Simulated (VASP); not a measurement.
# MgH2 in VASP: notebook

The runs below take MgH2 through single point, with PBE.

Everything below comes from runs of VASP 6.6.1. Logs are shortened: lines on timing, memory, paths and dates and some standing lists are left out, and cuts for length are marked.

## 1. The cell of the first run

The cell holds a sheet with vacuum, 3 atoms: a = 3.215 Å, b = 3.215 Å, c = 27.785 Å, α = 90.00°, β = 90.00°, γ = 90.00°.

The cell was generated, and may not be a known phase.

## 2. Single point, PBE

Contents of INCAR:

```
SYSTEM = MgH2
ALGO     = Normal         ! electronic algorithm
DIPOL    = 0.5 0.5 0.288
EDIFF    = 1E-6           ! SCF threshold, eV
ENCUT    = 520            ! plane-wave cutoff, eV
GGA      = PE             ! functional
GGA_COMPAT= .FALSE.      
IDIPOL   = 3            
ISIF     = 2              ! what is computed and relaxed
ISMEAR   = 0              ! smearing method
LASPH    = .TRUE.         ! aspherical terms in the spheres
LCHARG   = .FALSE.        ! write CHGCAR
LDIPOL   = .TRUE.       
LREAL    = .FALSE.        ! projectors in reciprocal space
LWAVE    = .FALSE.        ! write WAVECAR
NBANDS   = 9              ! bands
NELM     = 120            ! most SCF steps
NELMDL   = -8           
PREC     = Accurate       ! precision mode
SIGMA    = 0.02           ! smearing width, eV
```

Contents of KPOINTS:

```
k-points
0
G
  8 8 1
  0 0 0
```

Contents of POSCAR:

```
MgH2
1.0
    3.2147010680      0.0000000000      0.0000000000
    0.0000000000      3.2147010680      0.0000000000
    0.0000000000      0.0000000000     27.7850796800
Mg H
1 2
Direct
    0.0000000000      0.0000000000      0.2879243138
    0.0000000000      0.5000000000      0.3210665904
    0.5000000000      0.0000000000      0.2547820372
```

Potentials or basis: VASP PAW PBE potentials, release 64 (Mg, H).

On the command line:

```sh
$ cat potpaw_PBE.64/Mg/POTCAR potpaw_PBE.64/H/POTCAR > POTCAR
$ mpirun -np 1 vasp_std > vasp.out
```

OUTCAR:

```text
SYSTEM = MgH2
   EDIFF = 1E-6
   ENCUT = 520
   GGA = PE
   ISIF = 2
   ISMEAR = 0
   LASPH = .TRUE.
   LREAL = .FALSE.
   NELM = 120
   NELMDL = -8
   PREC = Accurate

 ion  position               nearest neighbor table
   1  0.000  0.000  0.288-   3 1.85   3 1.85   2 1.85   2 1.85
   2  0.000  0.500  0.321-   1 1.85   1 1.85
   3  0.500  0.000  0.255-   1 1.85   1 1.85

  LATTYP: Found a simple tetragonal cell.
 ALAT       =     3.2147010680
 C/A-ratio  =     8.6431301363

  Lattice vectors:

 A1 = (   3.2147010680,   0.0000000000,   0.0000000000)
 A2 = (   0.0000000000,   3.2147010680,   0.0000000000)
 A3 = (   0.0000000000,   0.0000000000,  27.7850796800)

Analysis of symmetry for initial positions (statically):
=====================================================================
 Subroutine PRICEL returns:
 Original cell was already a primitive cell.

 Routine SETGRP: Setting up the symmetry group for a
 simple tetragonal supercell.

 Subroutine GETGRP returns: Found  8 space group operations
 (whereof  4 operations were pure point group operations)
 out of a pool of 16 trial point group operations.

The static configuration has the point symmetry C_2v.
 The point group associated with its full space group is D_2d.

Analysis of symmetry for dynamics (positions and initial velocities):
=====================================================================
 Subroutine PRICEL returns:
 Original cell was already a primitive cell.

 Routine SETGRP: Setting up the symmetry group for a
 simple tetragonal supercell.

 Subroutine GETGRP returns: Found  8 space group operations
 (whereof  4 operations were pure point group operations)
 out of a pool of 16 trial point group operations.

The dynamic configuration has the point symmetry C_2v.
 The point group associated with its full space group is D_2d.

 Subroutine INISYM returns: Found  8 space group operations
 (whereof  4 operations are pure point group operations),
 and found     1 'primitive' translations

----------------------------------------------------------------------------------------

                                     Primitive cell

  volume of cell :     287.1394

  direct lattice vectors                    reciprocal lattice vectors
     3.214701068  0.000000000  0.000000000     0.311070914  0.000000000  0.000000000
     0.000000000  3.214701068  0.000000000     0.000000000  0.311070914  0.000000000
[... 91 lines left out ...]
   EFERMI =   0.00;   METHOD = LEGACY
   ISMEAR =     0;   SIGMA  =   0.02  broadening in eV -4-tet -1-fermi 0-gaus
   EFERMI_NEDOS =   21; number of points for ismear=-14 and -15
   IALGO  =     38    algorithm
   IMIX   =      4    mixing-type and parameters
     AMIX     =   0.40;   BMIX     =  1.00
     AMIX_MAG =   1.60;   BMIX_MAG =  1.00
  volume/ion in A,a.u.               =      95.71       645.90
  Fermi-wavevector in a.u.,A,eV,Ry     =   0.393910  0.744382  2.111151  0.155165
  Thomas-Fermi vector in A             =   1.338297
   LORBIT       =      0    0 simple, 1 ext, 2 COOP (PROOUT), +10 PAW based schemes
   GGA     = PE    functional components
   LHFCALC =     F    Hartree Fock is set to
   AEXX    =    0.0000 exact exchange contribution
   IVDW    =     0    specifies the selected vdW correction
   LEPSILON=     F    determine dielectric tensor
   LRPA    =     F    only Hartree local field effects (RPA)
 non-spin polarized calculation
 Gauss-broadening in eV      SIGMA  =   0.02
  energy-cutoff  :      520.00
  volume of cell :      287.14
 maximum number of plane-waves:      7800
 NGX is ok and might be reduce to    24
   NGX = 11   NGY = 11   NGZ =103

 dipolmoment           0.000000      0.000000     -0.000097 electrons x Angstroem

 number of electron       3.9999997 magnetization

 dipolmoment           0.000000      0.000000      0.000001 electrons x Angstroem

 Free energy of the ion-electron system (eV)
  ---------------------------------------------------
  ext. energy  EPLUGINS =         0.00000000
  ---------------------------------------------------
  free energy    TOTEN  =        -8.32312822 eV

  energy without entropy =       -8.32312822  energy(sigma->0) =       -8.32312822

 E-fermi :  -5.9756     XC(G=0):  -1.3835

 val. band max:       -6.1048451752   @ k =   0.3750   0.3750   0.0000
 cond. band min:      -1.3511249870   @ k =   0.3750   0.0000   0.0000
 fundamental gap:      4.7537201882
 Fermi energy:        -5.9755600551

 k-point     1 :       0.0000    0.0000    0.0000
  band No.  band energies     occupation
      1      -9.9797      2.00000
      2      -6.5732      2.00000
      3      -0.1326      0.00000
      4       0.0890      0.00000
      5       0.6936      0.00000
      6       0.9655      0.00000
      7       1.3890      0.00000
      8       1.7396      0.00000
      9       2.5369      0.00000
[... 157 lines left out ...]
 k-point    15 :       0.5000    0.5000    0.0000
  band No.  band energies     occupation
      1      -6.1525      2.00000
      2      -6.1525      2.00000
      3      -0.1159      0.00000
      4       0.4251      0.00000
      5       2.4524      0.00000
      6       2.4524      0.00000
      7       2.7509      0.00000
      8       5.0562      0.00000
      9       6.9542      0.00000

------------------------ aborting loop because EDIFF is reached ----------------------------------------

 vacuum level on the upper side and lower side of the slab       (xc-potential included)        -0.013        -0.013

  FORCE on cell =-STRESS in cart. coord.  units (eV):
  Direction    XX          YY          ZZ          XY          YZ          ZX
  --------------------------------------------------------------------------------------
  -------------------------------------------------------------------------------------
  Total       -0.0312959     -0.0312959     -0.0831163      0.0000000      0.0000000      0.0000000
  in kB       -0.1746245     -0.1746245     -0.4637712      0.0000000      0.0000000      0.0000000
  external PRESSURE =      -0.2710067 kB  Pullay stress =       0.0000000 kB

 VOLUME and BASIS-vectors are now :
 -----------------------------------------------------------------------------
  energy-cutoff  :      520.00
  volume of cell :      287.14
      direct lattice vectors                 reciprocal lattice vectors
     3.214701068  0.000000000  0.000000000     0.311070914  0.000000000  0.000000000
     0.000000000  3.214701068  0.000000000     0.000000000  0.311070914  0.000000000
     0.000000000  0.000000000 27.785079680     0.000000000  0.000000000  0.035990539

 POSITION                                       TOTAL-FORCE (eV/Angst)
 -----------------------------------------------------------------------------------
      0.00000      0.00000      8.00000         0.000000      0.000000      0.000000
      0.00000      1.60735      8.92086         0.000000      0.000000     -0.032575
      1.60735      0.00000      7.07914         0.000000      0.000000      0.032575
 -----------------------------------------------------------------------------------
    total drift:                                0.000000      0.000000      0.000002

  FREE ENERGIE OF THE ION-ELECTRON SYSTEM (eV)
  ---------------------------------------------------
  free  energy   TOTEN  =        -8.3231282215 eV

  energy  without entropy=       -8.3231282215  energy(sigma->0) =       -8.32312822

 vacuum level on the upper side and lower side of the slab         0.620         0.620
```

stdout:

```text
POSCAR found type information on POSCAR MgH
 POSCAR found :  2 types and       3 ions
 scaLAPACK will be used
 LDA part: xc-table for (Slater+PW92), standard interpolation
 POSCAR, INCAR and KPOINTS ok, starting setup
 FFT: planning ... GRIDC
 FFT: planning ... GRID_SOFT
 FFT: planning ... GRID
 WAVECAR not read
 entering main loop
```

It took 86 s on 1 thread of Intel Xeon 8481C, shared host; peak memory 0.34 GiB.

Results:

```yaml
Free_energy: -8.3231 eV
Largest_force: 0.033 eV/Å
Band_gap_on_the_k_mesh: 4.75 eV (least direct gap 5.22 eV)
```

Forces in eV/Å, atoms in the order of the input:
```
Mg   0.000  0.000  0.000
H    0.000  0.000 -0.033
H    0.000  0.000  0.033
```

## 3. Single point, PBE

This run uses another cell than the first one.

Contents of INCAR:

```
SYSTEM = MgH2
PREC = Accurate ; ENCUT = 520
EDIFF = 1E-6 ; ISMEAR = 0
SIGMA = 0.01 ; LREAL = .False.
LASPH = .True. ; NELM = 120
ALGO = Normal ; ISIF = 2
LWAVE = .False. ; LCHARG = .True.
LDIPOL = .True. ; IDIPOL = 3
DIPOL = 0.5 0.5 0.288 ; GGA = PE
LELF = .True. ; LVHAR = .True.
LVACPOTAV = .True. ; NBANDS = 9
GGA_COMPAT = .False. ; NELMDL = -8
```

Contents of KPOINTS:

```
regular mesh
0
Gamma
  8 8 1
  0 0 0
```

Contents of POSCAR:

```
MgH2
1.0
    3.2254843405      0.0000000000      0.0000000000
    0.0000000000      3.2254843405      0.0000000000
    0.0000000000      0.0000000000     27.7850796800
Mg H
1 2
Direct
    0.0000000000      0.0000000000      0.2879243138
    0.0000000000      0.5000000000      0.3205284813
    0.5000000000      0.0000000000      0.2553201463
```

Potentials or basis: VASP PAW PBE potentials, release 64 (Mg, H).

On the command line:

```sh
$ cat potpaw_PBE.64/Mg/POTCAR potpaw_PBE.64/H/POTCAR > POTCAR
$ mpirun -np 1 vasp_std > vasp.out
```

OUTCAR:

```text
SYSTEM = MgH2
   PREC = Accurate
   ENCUT = 520
   EDIFF = 1E-6
   ISMEAR = 0
   LREAL = .False.
   LASPH = .True.
   NELM = 120
   ISIF = 2
   GGA = PE
   NELMDL = -8

 ion  position               nearest neighbor table
   1  0.000  0.000  0.288-   3 1.85   3 1.85   2 1.85   2 1.85
   2  0.000  0.500  0.321-   1 1.85   1 1.85
   3  0.500  0.000  0.255-   1 1.85   1 1.85

  LATTYP: Found a simple tetragonal cell.
 ALAT       =     3.2254843405
 C/A-ratio  =     8.6142348704

  Lattice vectors:
[... 368 lines left out ...]

  FORCE on cell =-STRESS in cart. coord.  units (eV):
  Direction    XX          YY          ZZ          XY          YZ          ZX
  --------------------------------------------------------------------------------------
  -------------------------------------------------------------------------------------
  Total       -0.0362698     -0.0362698     -0.0249062      0.0000000      0.0000000      0.0000000
  in kB       -0.2010267     -0.2010267     -0.1380437      0.0000000      0.0000000      0.0000000
  external PRESSURE =      -0.1800324 kB  Pullay stress =       0.0000000 kB

 VOLUME and BASIS-vectors are now :
 -----------------------------------------------------------------------------
  energy-cutoff  :      520.00
  volume of cell :      289.07
      direct lattice vectors                 reciprocal lattice vectors
     3.225484340  0.000000000  0.000000000     0.310030958  0.000000000  0.000000000
     0.000000000  3.225484340  0.000000000     0.000000000  0.310030958  0.000000000
     0.000000000  0.000000000 27.785079680     0.000000000  0.000000000  0.035990539

 POSITION                                       TOTAL-FORCE (eV/Angst)
 -----------------------------------------------------------------------------------
      0.00000      0.00000      8.00000         0.000000      0.000000     -0.000000
      0.00000      1.61274      8.90591         0.000000      0.000000     -0.001090
      1.61274      0.00000      7.09409         0.000000      0.000000      0.001090
 -----------------------------------------------------------------------------------
    total drift:                                0.000000      0.000000      0.000005

  FREE ENERGIE OF THE ION-ELECTRON SYSTEM (eV)
  ---------------------------------------------------
  free  energy   TOTEN  =        -8.3235575950 eV

  energy  without entropy=       -8.3235575950  energy(sigma->0) =       -8.32355759

 vacuum level on the upper side and lower side of the slab         0.625         0.625
```

OSZICAR:

```text
N       E                     dE             d eps       ncg     rms          rms(c)
DAV:   1     0.894631768504E+01    0.89463E+01   -0.11459E+03   270   0.265E+02
DAV:   2    -0.760322637861E+01   -0.16550E+02   -0.14324E+02   323   0.398E+01
DAV:   3    -0.923900890674E+01   -0.16358E+01   -0.16352E+01   371   0.176E+01
[... 15 lines left out ...]
DAV:  19    -0.832353465203E+01   -0.11691E-04   -0.28527E-07   367   0.175E-03    0.506E-04
DAV:  20    -0.832355388986E+01   -0.19238E-04   -0.74082E-07   307   0.228E-03    0.218E-04
DAV:  21    -0.832355586724E+01   -0.19774E-05   -0.61366E-08   360   0.662E-04    0.103E-04
DAV:  22    -0.832355730703E+01   -0.14398E-05   -0.24055E-08   301   0.420E-04    0.348E-05
DAV:  23    -0.832355759499E+01   -0.28795E-06   -0.43638E-09   372   0.163E-04
   1 F= -.83235576E+01 E0= -.83235576E+01  d E =-.929557E-32
```

stdout:

```text
POSCAR found type information on POSCAR MgH
 POSCAR found :  2 types and       3 ions
 scaLAPACK will be used
 LDA part: xc-table for (Slater+PW92), standard interpolation
 POSCAR, INCAR and KPOINTS ok, starting setup
 FFT: planning ... GRIDC
 FFT: planning ... GRID_SOFT
 FFT: planning ... GRID
 WAVECAR not read
 entering main loop
```

It took 65 s on 1 thread of Intel Xeon 8481C, shared host; peak memory 0.34 GiB.

What came out:

```yaml
Free_energy: -8.3236 eV
Band_gap_on_the_k_mesh: 4.77 eV (least direct gap 5.22 eV)
Ionisation_potential_of_the_upper_face: 6.72 eV
```

Levels at points of the mesh, in eV from the valence-band top:
| k point | band 1 | band 2 | band 3 | band 4 | band 5 | band 6 | band 7 |
| --- | --- | --- | --- | --- | --- | --- | --- |
| (0.00, 0.00, 0.00) | -3.85 | -0.42 | 5.97 | 6.16 | 6.78 | 7.05 | 7.48 |
| (0.50, 0.00, 0.00) | -1.37 | -1.13 | 4.99 | 5.64 | 9.33 | 9.61 | 10.25 |
| (0.50, 0.50, 0.00) | -0.05 | -0.05 | 5.96 | 6.55 | 8.59 | 8.59 | 8.84 |
